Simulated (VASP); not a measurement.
Write the native input for VASP 6.6.1 that does the following.

```yaml
Task: single point
Functional: r2SCAN
Potentials_or_basis: VASP PAW PBE potentials, release 64 (P, Sb, B)
Cutoff: 520 eV
k_mesh: 8 × 8 × 8
Occupations: fermi-dirac, width 0.02 eV
Spin: no spin polarisation
Dipole_correction: no
Further_INCAR_settings: ALGO = Normal; EDIFF = 1e-07; NBANDS = 16
```

B2SbP:

```
CELL_PARAMETERS angstrom
1.75745 1.04166 5.68706
-1.71070 0.96068 5.68706
-0.04675 -2.00233 5.68706
ATOMIC_POSITIONS crystal
P 0.00120 0.00292 0.00262
Sb 0.50362 0.49428 0.49947
B 0.63357 0.63332 0.63254
B 0.11161 0.11948 0.11537
```

This cell differs from its parent crystal: shear xy strain +4.7%.

One way to write it, as run:

POSCAR

```
B2SbP
1.0
    1.7574499118      1.0416579107      5.6870624058
   -1.7106953982      0.9606767177      5.6870624058
   -0.0467545136     -2.0023346283      5.6870624058
P Sb B
1 1 2
Direct
    0.0011953874      0.0029236672      0.0026236444
    0.5036246189      0.4942766029      0.4994729748
    0.6335713750      0.6333164661      0.6325366285
    0.1116086187      0.1194832638      0.1153667523
```

INCAR.step1

```
SYSTEM = B2SbP
ALGO     = Normal         ! electronic algorithm
EDIFF    = 1E-4           ! SCF threshold, eV
ENCUT    = 520            ! plane-wave cutoff, eV
GGA      = PE             ! functional
ISMEAR   = -1             ! smearing method
LASPH    = .True.         ! aspherical terms in the spheres
LCHARG   = .False.        ! write CHGCAR
LREAL    = .False.        ! projectors in reciprocal space
LWAVE    = .True.         ! write WAVECAR
NBANDS   = 16             ! bands
NELM     = 100            ! most SCF steps
PREC     = Accurate       ! precision mode
SIGMA    = 0.02           ! smearing width, eV
```

INCAR.step2

```
SYSTEM = B2SbP
ALGO     = Normal         ! electronic algorithm
EDIFF    = 1E-7           ! SCF threshold, eV
ENCUT    = 520            ! plane-wave cutoff, eV
ISIF     = 2              ! what is computed and relaxed
ISMEAR   = -1             ! smearing method
ISTART   = 1            
LASPH    = .True.         ! aspherical terms in the spheres
LCHARG   = .False.        ! write CHGCAR
LMIXTAU  = .True.       
LREAL    = .False.        ! projectors in reciprocal space
LWAVE    = .False.        ! write WAVECAR
METAGGA  = R2SCAN         ! meta-GGA
NBANDS   = 16             ! bands
NELM     = 100            ! most SCF steps
PREC     = Accurate       ! precision mode
SIGMA    = 0.02           ! smearing width, eV
```

KPOINTS

```
k-points
0
Gamma
  8 8 8
  0 0 0
```

Potentials or basis: VASP PAW PBE potentials, release 64 (P, Sb, B).

The run is started by

```bash
$ cat potpaw_PBE.64/P/POTCAR potpaw_PBE.64/Sb/POTCAR potpaw_PBE.64/B/POTCAR > POTCAR
$ cp INCAR.step1 INCAR
$ mpirun -np 1 vasp_std > vasp.out
$ cp INCAR.step2 INCAR
$ mpirun -np 1 vasp_std > vasp.out
```

It gave:

The pressure is 0.4 GPa, the largest force is 0.101 eV/Å and the band gap on the k mesh is 0.11 eV, indirect (least direct gap 1.32 eV).

Caveat: the cell differs from its parent crystal (shear xy strain +4.7%); the PAW data sets were made with another functional, which shifts forces and pressure a little; spin-orbit coupling is left out, which moves the levels of the heavy elements.

It took 18 min on 1 thread of Intel(R) Xeon(R) 6975P-C (Granite Rapids) (shared host), peak memory 0.54 GiB.
